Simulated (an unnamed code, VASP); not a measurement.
# Two plane-wave programs on Li

File INCAR:

```
SYSTEM = Li
  PREC = Accurate
  ENCUT = 750
  EDIFF = 1E-6
  ISMEAR = 1
  SIGMA = 0.21
  LREAL = .False.
  LASPH = .True.
  NELM = 120
  ALGO = Normal
  ISIF = 2
  LWAVE = .False.
  LCHARG = .False.
  GGA = PE
  NBANDS = 14
  GGA_COMPAT = .False.
```

File KPOINTS:

```
regular mesh
0
Gamma
  6 6 2
  0 0 0
```

File POSCAR:

```
Li
1.0
    3.0343856762      0.0000000000      0.0000000000
   -1.5171928381      2.6278550805      0.0000000000
    0.0000000000      0.0000000000     10.2162076700
Li
4
Direct
    0.0000000000      0.0000000000      0.0000000000
    0.3333333333      0.6666666667      0.2500000000
    0.0000000000      0.0000000000      0.5000000000
    0.6666666667      0.3333333333      0.7500000000
```

Input for the unnamed code:

```yaml
crystal:
  lattice:
    - [3.0343856762, 0.0, 0.0]
    - [-1.5171928381, 2.6278550805, 0.0]
    - [0.0, 0.0, 10.21620767]
  atoms:
    - { symbol: Li, position: [0.0, 0.0, 0.0] }
    - { symbol: Li, position: [0.3333333333, 0.6666666667, 0.25] }
    - { symbol: Li, position: [0.0, 0.0, 0.5] }
    - { symbol: Li, position: [0.6666666667, 0.3333333333, 0.75] }
basis:
  ecutwfc: 420
kpoints:
  mp_grid: { grid: [6, 6, 2] }
hamiltonian:
  xc: pbe
scf:
  occupations: { method: cold, width: 0.21 }
output:
  forces: true
  stress: true
  eigenvalues: true
```

Alike in both runs: task single point; functional PBE; k mesh 6 × 6 × 2; no spin polarisation.

|  | VASP | unnamed code |
| --- | --- | --- |
| version | VASP 6.6.1 | unnamed code |
| potentials or method | VASP PAW PBE potentials, release 64 (Li_sv) | scalar-relativistic, plane waves, PAW |
| plane-wave cutoff (eV) | 750 | 420 |
| occupations | methfessel-paxton of order 1, width 0.21 eV | cold, width 0.21 eV |
| valence electrons in the cell | 12 | 12 |

```tsv
	VASP	unnamed code	unnamed code less VASP
gap on the k mesh at the Fermi level (eV)	none	none	-
pressure (GPa)	-0.2	-0.1	+0.13
traceless stress, the component that is largest in VASP (GPa)	-1.77	-1.70	+0.075
```

A gap of «none» marks a metal or a gap that the smearing closes.

The k mesh is coarse, so the values compare programs but aren't converged.

Run times:

- unnamed code: 1 s of wall time on 1 thread (processor not recorded), started by `dft run input.yaml --threads 1 --pin off --max-ram 1331MiB --backend cpu --events-out ev --progress --plain --runs-dir out`.

Each run was timed once on a shared host, so it is rough. A time includes anything else that the run computed. The unnamed code was a development build. These times show the scale of the cost.
